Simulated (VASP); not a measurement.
Wanted: the native input for a VASP 6.6.1 run.

* Task: single point
* Functional: PBE
* Potentials or basis: VASP PAW PBE potentials, release 64 (Nd_3, S), 4f in core
* Cutoff: 400 eV
* k mesh: 8 × 8 × 8
* Occupations: gaussian, width 0.1 eV
* Spin: no spin polarisation
* Dipole correction: no
* k mesh for the DOS: 12 × 12 × 12
* Occupations for the DOS: tetrahedron
* Further INCAR settings: ALGO = Normal; EDIFF = 1e-06; NBANDS = 33

Nd4S:

```xyz
5
Lattice="-3.3974 3.3974 3.3974 3.3974 -3.3974 3.3974 3.3974 3.3974 -3.3974" Properties=species:S:1:pos:R:3 pbc="T T T"
Nd    1.6987    1.6987    1.6987
Nd   -1.6987    1.6987    1.6987
Nd    1.6987    1.6987   -1.6987
Nd    1.6987   -1.6987    1.6987
S     0.0000    0.0000    0.0000
```

The input as run:

POSCAR

```
Nd4S
1.0
   -3.3974105339      3.3974105339      3.3974105339
    3.3974105339     -3.3974105339      3.3974105339
    3.3974105339      3.3974105339     -3.3974105339
Nd S
4 1
Direct
    0.5000000000      0.5000000000      0.5000000000
    0.5000000000      0.0000000000      0.0000000000
    0.0000000000      0.0000000000      0.5000000000
    0.0000000000      0.5000000000      0.0000000000
    0.0000000000      0.0000000000      0.0000000000
```

INCAR.step1

```
PREC = Accurate ; ENCUT = 400
EDIFF = 1E-6 ; ISMEAR = 0
SIGMA = 0.1 ; LREAL = False
LASPH = True ; NELM = 200
ALGO = Normal ; ISIF = 2
LWAVE = False ; LCHARG = True
LMAXMIX = 6 ; GGA = PE
NBANDS = 33 ; GGA_COMPAT = False
NEDOS = 2001 ; LORBIT = 11
```

KPOINTS.step1

```
regular mesh
0
Gamma
  8 8 8
```

INCAR.step2

```
PREC = Accurate ; ENCUT = 400
EDIFF = 1E-6 ; ISMEAR = -5
SIGMA = 0.1 ; LREAL = False
LASPH = True ; NELM = 200
ALGO = Normal ; ISIF = 2
LWAVE = False ; LCHARG = False
LMAXMIX = 6 ; GGA = PE
LORBIT = 11 ; NBANDS = 33
NEDOS = 2001 ; ICHARG = 11
GGA_COMPAT = False
```

KPOINTS.step2

```
regular mesh
0
Gamma
  12 12 12
```

Potentials or basis: VASP PAW PBE potentials, release 64 (Nd_3, S), 4f in core.

Run with:

```bash
$ cat potpaw_PBE.64/Nd_3/POTCAR potpaw_PBE.64/S/POTCAR > POTCAR
$ cp INCAR.step1 INCAR
$ cp KPOINTS.step1 KPOINTS
$ mpirun -np 1 vasp_std > vasp.out
$ cp INCAR.step2 INCAR
$ cp KPOINTS.step2 KPOINTS
$ mpirun -np 1 vasp_std > vasp.out
```

It gave:

* Valence electrons inside the program's atomic spheres: Nd 8.96; S 3.74

Caveat: the run has no spin polarisation.

Wall time 2.6 min on 1 thread of Intel(R) Xeon(R) 6975P-C (Granite Rapids) (shared host), peak memory 0.36 GiB.
